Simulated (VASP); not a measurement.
# PtSe2 (Cm) in VASP: a series of runs, part 2 of 2

VASP 6.6.1.

## (3) Single point, PBEsol

Contents of INCAR:

```
SYSTEM = PtSe2
PREC = Accurate
ENCUT = 520
EDIFF = 1E-6
ISMEAR = 0
SIGMA = 0.15
LREAL = .False.
LASPH = .True.
NELM = 100
ALGO = Fast
ISIF = 2
LWAVE = .False.
LCHARG = .False.
GGA = PS
NBANDS = 18
```

Contents of KPOINTS:

```
Automatic mesh
0
Gamma
  12 12 10
  0 0 0
```

Contents of POSCAR:

```
PtSe2
1.0
    3.7607249071      0.0000000000      0.0000000000
   -1.8803624535      3.2568833062      0.0000000000
    0.0000000000      0.0000000000      4.8633103101
Pt Se
1 2
Direct
   -0.0397730513     -0.0198865256      0.0155517877
    0.3333333333      0.6666666667      0.2606754608
    0.6666666667      0.3333333333      0.7393245392
```

Potentials or basis: VASP PAW PBE potentials, release 64 (Pt, Se).

Launch:

```bash
$ cat potpaw_PBE.64/Pt/POTCAR potpaw_PBE.64/Se/POTCAR > POTCAR
$ mpirun -np 1 vasp_std > vasp.out
```

OUTCAR:

```text
SYSTEM = PtSe2
   PREC = Accurate
   ENCUT = 520
   EDIFF = 1E-6
   ISMEAR = 0
   LREAL = .False.
   LASPH = .True.
   NELM = 100
   ISIF = 2
   GGA = PS

 ion  position               nearest neighbor table
   1  0.960  0.980  0.016-   2 2.36   3 2.50   3 2.50   2 2.54   2 2.54   3 2.66
   2  0.333  0.667  0.261-   1 2.36   1 2.54   1 2.54
   3  0.667  0.333  0.739-   1 2.50   1 2.50   1 2.66

  LATTYP: Found a hexagonal cell.
 ALAT       =     3.7607249071
 C/A-ratio  =     1.2931842744

  Lattice vectors:

 A1 = (   3.7607249071,   0.0000000000,   0.0000000000)
 A2 = (  -1.8803624535,   3.2568833062,   0.0000000000)
 A3 = (   0.0000000000,   0.0000000000,   4.8633103101)

Analysis of symmetry for initial positions (statically):
=====================================================================
 Subroutine PRICEL returns:
 Original cell was already a primitive cell.

 Routine SETGRP: Setting up the symmetry group for a
 hexagonal supercell.

 Subroutine GETGRP returns: Found  2 space group operations
 (whereof  2 operations were pure point group operations)
 out of a pool of 24 trial point group operations.

The static configuration has the point symmetry C_1h.

Analysis of symmetry for dynamics (positions and initial velocities):
=====================================================================
 Subroutine PRICEL returns:
 Original cell was already a primitive cell.

 Routine SETGRP: Setting up the symmetry group for a
 hexagonal supercell.

 Subroutine GETGRP returns: Found  2 space group operations
 (whereof  2 operations were pure point group operations)
 out of a pool of 24 trial point group operations.

The dynamic configuration has the point symmetry C_1h.

 Subroutine INISYM returns: Found  2 space group operations
 (whereof  2 operations are pure point group operations),
 and found     1 'primitive' translations

----------------------------------------------------------------------------------------
[... 115 lines left out ...]
     AMIX_MAG =   1.60;   BMIX_MAG =  1.00
  volume/ion in A,a.u.               =      19.86       133.99
  Fermi-wavevector in a.u.,A,eV,Ry     =   1.174574  2.219623 18.770933  1.379625
  Thomas-Fermi vector in A             =   2.310969
   LORBIT       =      0    0 simple, 1 ext, 2 COOP (PROOUT), +10 PAW based schemes
   GGA     = PS    functional components
   LHFCALC =     F    Hartree Fock is set to
   AEXX    =    0.0000 exact exchange contribution
   IVDW    =     0    specifies the selected vdW correction
   LEPSILON=     F    determine dielectric tensor
   LRPA    =     F    only Hartree local field effects (RPA)
 non-spin polarized calculation
 RMM-DIIS sequential band-by-band and
 Gauss-broadening in eV      SIGMA  =   0.15
  energy-cutoff  :      520.00
  volume of cell :       59.57
 maximum number of plane-waves:      1623
   NGX = 13   NGY = 13   NGZ = 19

 number of electron      21.9999998 magnetization

 Free energy of the ion-electron system (eV)
  ---------------------------------------------------
  ext. energy  EPLUGINS =         0.00000000
  ---------------------------------------------------
  free energy    TOTEN  =       -15.73915936 eV

  energy without entropy =      -15.73051832  energy(sigma->0) =      -15.73483884

 E-fermi :   6.5382     XC(G=0): -10.9567

 val. band max:        6.5328101573   @ k =  -0.3333  -0.2500   0.1000
 cond. band min:       6.5452064274   @ k =  -0.3333  -0.1667   0.1000
 fundamental gap:      0.0123962701
 Fermi energy:         6.5382213822

 k-point     1 :       0.0000    0.0000    0.0000
  band No.  band energies     occupation
      1      -9.1750      2.00000
      2      -6.1146      2.00000
      3      -0.6286      2.00000
      4       0.1696      2.00000
      5       0.2185      2.00000
      6       2.5764      2.00000
[... 481 lines left out ...]
      5       1.1319      2.00000
      6       1.6732      2.00000
[... 10 lines left out ...]
     17      14.9566      0.00000
     18      15.4360      0.00000

 [... further k-points ...]

------------------------ aborting loop because EDIFF is reached ----------------------------------------

  FORCE on cell =-STRESS in cart. coord.  units (eV):
  Direction    XX          YY          ZZ          XY          YZ          ZX
  --------------------------------------------------------------------------------------
  -------------------------------------------------------------------------------------
  Total        0.8256981      0.3652521      0.3750894      0.3987580     -0.2970872     -0.5145689
  in kB       22.2088536      9.8242083     10.0888018     10.7254174     -7.9907718    -13.8403912
  external PRESSURE =      14.0406212 kB  Pullay stress =       0.0000000 kB

 VOLUME and BASIS-vectors are now :
 -----------------------------------------------------------------------------
  energy-cutoff  :      520.00
  volume of cell :       59.57
      direct lattice vectors                 reciprocal lattice vectors
     3.760724907  0.000000000  0.000000000     0.265906182  0.153521006  0.000000000
    -1.880362454  3.256883306  0.000000000     0.000000000  0.307042011  0.000000000
     0.000000000  0.000000000  4.863310310     0.000000000  0.000000000  0.205621261

 POSITION                                       TOTAL-FORCE (eV/Angst)
 -----------------------------------------------------------------------------------
      1.76818      3.19212      0.07563         1.721750      0.994053     -1.204590
     -0.00000      2.17126      1.26775        -1.097498     -0.633641      0.786505
      1.88036      1.08563      3.59556        -0.624252     -0.360412      0.418085
 -----------------------------------------------------------------------------------
    total drift:                                0.000315      0.000182      0.000099

  FREE ENERGIE OF THE ION-ELECTRON SYSTEM (eV)
  ---------------------------------------------------
  free  energy   TOTEN  =       -15.7391593596 eV

  energy  without entropy=      -15.7305183207  energy(sigma->0) =      -15.73483884
```

OSZICAR:

```text
N       E                     dE             d eps       ncg     rms          rms(c)
DAV:   1     0.109038914560E+03    0.10904E+03   -0.10081E+04 14384   0.108E+03
DAV:   2    -0.114659091386E+02   -0.12050E+03   -0.11663E+03 17584   0.213E+02
DAV:   3    -0.165308506272E+02   -0.50649E+01   -0.50152E+01 17356   0.432E+01
DAV:   4    -0.165688605837E+02   -0.38010E-01   -0.37994E-01 17842   0.408E+00
DAV:   5    -0.165692277192E+02   -0.36714E-03   -0.36713E-03 17344   0.394E-01    0.130E+01
RMM:   6    -0.160017596429E+02    0.56747E+00   -0.31331E+00 14345   0.101E+01    0.783E+00
RMM:   7    -0.157661002563E+02    0.23566E+00   -0.37296E-01 14453   0.372E+00    0.409E+00
RMM:   8    -0.157410691531E+02    0.25031E-01   -0.35880E-02 15085   0.123E+00    0.607E-01
RMM:   9    -0.157392154802E+02    0.18537E-02   -0.54453E-03 16525   0.506E-01    0.165E-01
RMM:  10    -0.157391446472E+02    0.70833E-04   -0.79490E-04 17120   0.196E-01    0.600E-02
RMM:  11    -0.157391561347E+02   -0.11487E-04   -0.17803E-04 17513   0.814E-02    0.251E-02
RMM:  12    -0.157391592543E+02   -0.31196E-05   -0.28485E-05 17058   0.355E-02    0.985E-03
RMM:  13    -0.157391593596E+02   -0.10525E-06   -0.76645E-06 16526   0.167E-02
   1 F= -.15739159E+02 E0= -.15734839E+02  d E =-.864104E-02
```

It took 6.8 min on 1 thread of Oxide Virtual Turin-like, shared host; peak memory 0.48 GiB.

What came out:

```yaml
Free_energy: -15.7392 eV
Pressure: 1.4 GPa
Largest_force: 2.325 eV/Å
Band_gap_on_the_k_mesh: zero (bands 11 and 12 overlap by 0.63 eV)
```

Forces in eV/Å, atoms in the order of the input:
```
Pt   1.722  0.994 -1.205
Se  -1.097 -0.634  0.787
Se  -0.624 -0.360  0.418
```

Caveat: the cell differs from its parent crystal (all Pt atoms moved +0.150 Å, as atom 1 towards its neighbour atom 2 (Se) at 2.514 Å); the PAW data sets were made with another functional, which shifts forces and pressure a little; spin-orbit coupling is left out, which moves the levels of the heavy elements.
